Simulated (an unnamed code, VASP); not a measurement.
# TeWS in VASP and in the unnamed code

```
W S Te
1.0
     3.32967    0.00000    0.00000
    -1.66484    2.88358    0.00000
     0.00000    0.00000   24.31291
W S Te
1 1 1
Direct
  0.00000 0.00000 0.26400
  0.33333 0.66667 0.32520
  0.33333 0.66667 0.18509
```

Alike in both runs: task single point; functional PBE; dispersion D3(BJ); k mesh 9 × 9 × 1; occupations gaussian, width 0.05 eV; no spin polarisation.

|  | VASP | unnamed code |
| --- | --- | --- |
| version | VASP 6.6.1 | unnamed code |
| potentials or method | VASP PAW PBE potentials, release 64 (W_sv, S, Te), cutoff 400 eV | scalar-relativistic, plane waves, PAW |
| valence electrons in the cell | 26 | 36 |

|  | VASP | unnamed code | unnamed code less VASP |
| --- | --- | --- | --- |
| gap on the k mesh at the Fermi level (eV) | 1.43 | 1.41 | -0.010 |
| least direct gap on the mesh (eV) | 1.67 | 1.67 | +0.001 |
| rms of the force components (eV/Å) | 0.006 | 0.000 | -0.0060 |

Atom by atom the forces differ by 0.006 eV/Å (rms over components). VASP's potentials hold 26 valence electrons a cell and the unnamed code's 36, so a difference there can come from the potentials and not from the codes.

Spin-orbit coupling is off throughout.

Run times:

- unnamed code: 5.2 s of wall time on 1 thread of an Intel Xeon Platinum 8488C (Sapphire Rapids), started by `dft run input.yaml --threads 1 --pin off --max-ram 3072MiB --backend cpu --events-out ev --progress --plain --runs-dir out`.

Each run was timed once on a shared host, so it is rough. A time includes anything else that the run computed. The unnamed code was a development build. These times show the scale of the cost.
